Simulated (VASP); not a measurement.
SbS4, 5 atoms in the cell. The structure is tetragonal, space group I-42m (No. 121). Conventional cell: a = 4.315 Å, b = 4.315 Å, c = 12.711 Å, α = 90.00°, β = 90.00°, γ = 90.00°. Sb (site symmetry -42m) has 4 S at 2.36 Å within 3.1 Å. Within 3.1 Å of S (site symmetry m) lie 1 Sb at 2.36 Å and 3 S at 2.74 to 3.07 Å.  This cell differs from its parent crystal: atoms taken out, then relaxed in part.

```yaml
Program: VASP 6.6.1
Task: single point
Functional: r2SCAN
Potentials_or_basis: VASP PAW PBE potentials, release 64 (Sb, S)
Cutoff: 520 eV
k_mesh: 6 × 6 × 6
Occupations: gaussian, width 0.1 eV
Spin: no spin polarisation
Dipole_correction: no
Further_INCAR_settings: ALGO = Normal; EDIFF = 1e-06; NBANDS = 22
```

Potentials or basis: VASP PAW PBE potentials, release 64 (Sb, S).

Launch:

```console
$ cat potpaw_PBE.64/Sb/POTCAR potpaw_PBE.64/S/POTCAR > POTCAR
$ cp INCAR.step1 INCAR
$ mpirun -np 1 vasp_std > vasp.out
$ cp INCAR.step2 INCAR
$ mpirun -np 1 vasp_std > vasp.out
```

Hardware: 1 thread of Intel(R) Xeon(R) 6975P-C (Granite Rapids), on a shared host.

Problem. How long does it take, and how much memory?

Solution. Wall time 9.2 min on 1 thread of Intel(R) Xeon(R) 6975P-C (Granite Rapids) (shared host), peak memory 0.41 GiB. Counts: k points 30.
